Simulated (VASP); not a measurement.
# BaO: single point with r2SCAN+D4

The system is BaO.

```
CELL_PARAMETERS angstrom
3.91119 0.00000 0.00000
1.95560 3.38719 0.00000
1.95560 1.12906 3.19348
ATOMIC_POSITIONS crystal
Ba 0.00000 0.00000 0.00000
O 0.50000 0.50000 0.50000
```

```
Program                : VASP 6.6.1
Task                   : single point
Functional             : r2SCAN
Dispersion             : D4
Potentials or basis    : VASP PAW PBE potentials, release 64 (Ba_sv, O_h)
Cutoff                 : 1480 eV
k mesh                 : 8 × 8 × 8
Occupations            : gaussian, width 0.01 eV
Spin                   : no spin polarisation
Dipole correction      : no
Further INCAR settings : ALGO = Normal; EDIFF = 1e-06; NBANDS = 15
```

| Property | Result |
| --- | --- |
| Pressure | 1.7 GPa |
| Band gap on the k mesh | 2.30 eV |
| Dispersion energy per atom | -0.067 eV |

Levels at points of the mesh, in eV from the valence-band top:
```
           k point  band 4  band 5  band 6  band 7  band 8  band 9  band 10  band 11  band 12  band 13
(0.00, 0.00, 0.00)  -10.75  -10.75   -0.38   -0.38   -0.38    4.15     5.12     5.12     5.12     7.58
(0.50, 0.00, 0.00)  -10.87  -10.87   -1.99   -1.52   -1.52    5.32     7.67     7.67     8.73    11.20
(0.50, 0.50, 0.00)  -11.34  -11.34   -0.18   -0.18    0.00    2.30     6.59     9.57    10.00    10.26
```

It took 8.2 min on 1 thread of Intel(R) Xeon(R) Platinum 8259CL CPU @ 2.50GHz (Skylake/Cascade Lake), with other jobs on the host, peak memory 0.46 GiB.

Caveat: the PAW data sets were made with another functional, which shifts forces and pressure a little; spin-orbit coupling is left out, which moves the levels of the heavy elements. A k mesh can miss the band edges.
